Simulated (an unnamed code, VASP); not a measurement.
Two plane-wave programs on Rh

```xyz
2
Lattice="2.6454 0.0000 0.0000 -1.3227 2.2910 0.0000 0.0000 0.0000 4.4721" Properties=species:S:1:pos:R:3 pbc="T T T"
Rh    1.3227    0.7637    3.3541
Rh    0.0000    1.5273    1.1180
```

Alike in both runs: task single point; functional PBEsol; k mesh 30 × 30 × 16; occupations gaussian, width 0.15 eV; no spin polarisation.

|  | VASP | unnamed code |
| --- | --- | --- |
| version | VASP 6.6.1 | unnamed code |
| potentials or method | VASP PAW PBE potentials, release 64 (Rh_pv) | scalar-relativistic, plane waves, PAW |
| plane-wave cutoff (eV) | 520 | 420 |
| valence electrons in the cell | 30 | 34 |

```csv
,VASP,unnamed code,unnamed code less VASP
gap on the k mesh at the Fermi level (eV),none,none,-
pressure (GPa),0.5,0.6,+0.05
"traceless stress, the component that is largest in VASP (GPa)",-8.96,-8.95,+0.009
```

VASP's potentials were made for PBE, not for PBEsol. A gap of «none» marks a metal or a gap that the smearing closes. The functional is the same, so the differences come from potentials, cutoffs and numerics. VASP's potentials hold 30 valence electrons a cell and the unnamed code's 34, so a difference there can come from the potentials and not from the codes.

Time and hardware:

|  | VASP | unnamed code |
| --- | --- | --- |
| wall time | not given | 5.2 s |
| run on | 1 core | 1 thread |
| processor | Intel Xeon 6975P-C (Granite Rapids) | AMD EPYC 9R45 (Zen 5) |
| launch command | `mpirun -np 1 vasp_std > vasp.out` | `dft run input.yaml --threads 1 --pin off --max-ram 2560MiB --backend cpu --events-out ev --progress --plain --runs-dir out` |

Each time is that of a single run on a shared host, so it is rough. A run may also have computed things that aren't shown. The unnamed code was a development build.
